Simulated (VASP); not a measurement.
Wanted: the native input for a VASP 6.6.1 run.

```
Task                   : single point
Functional             : LDA
Potentials or basis    : VASP PAW LDA potentials, release 64 (Al, Co)
Cutoff                 : 600 eV
k mesh                 : 12 × 12 × 12
Occupations            : gaussian, width 0.1 eV
Spin                   : no spin polarisation
Dipole correction      : no
Further INCAR settings : ALGO = Normal; EDIFF = 1e-06; NBANDS = 13
```

The structure of AlCo lies in POSCAR:

```
AlCo
1.0
    2.7936848909      0.0000000000      0.0000000000
    0.0000000000      2.7936848909      0.0000000000
    0.0000000000      0.0000000000      2.7936848909
Al Co
1 1
Direct
    0.0000000000      0.0000000000      0.0000000000
    0.5000000000      0.5000000000      0.5000000000
```

The input as run:

INCAR

```
PREC = Accurate
ENCUT = 600
EDIFF = 1E-6
ISMEAR = 0
SIGMA = 0.1
LREAL = False
LASPH = True
NELM = 120
ALGO = Normal
ISIF = 2
LWAVE = False
LCHARG = False
NBANDS = 13
GGA_COMPAT = False
```

KPOINTS

```
Automatic mesh
0
Gamma
  12 12 12
```

Potentials or basis: VASP PAW LDA potentials, release 64 (Al, Co).

The run is started by

```bash
$ cat potpaw_LDA.64/Al/POTCAR potpaw_LDA.64/Co/POTCAR > POTCAR
$ mpirun -np 1 vasp_std > vasp.out
```

Results of the run:

The pressure is 0.3 GPa and the band gap on the k mesh is zero (bands 6 and 7 overlap by 2.72 eV).

Caveat: the run has no spin polarisation.

It took 14 s on 1 thread of Intel Xeon 8481C, on a shared host, peak memory 0.15 GiB.
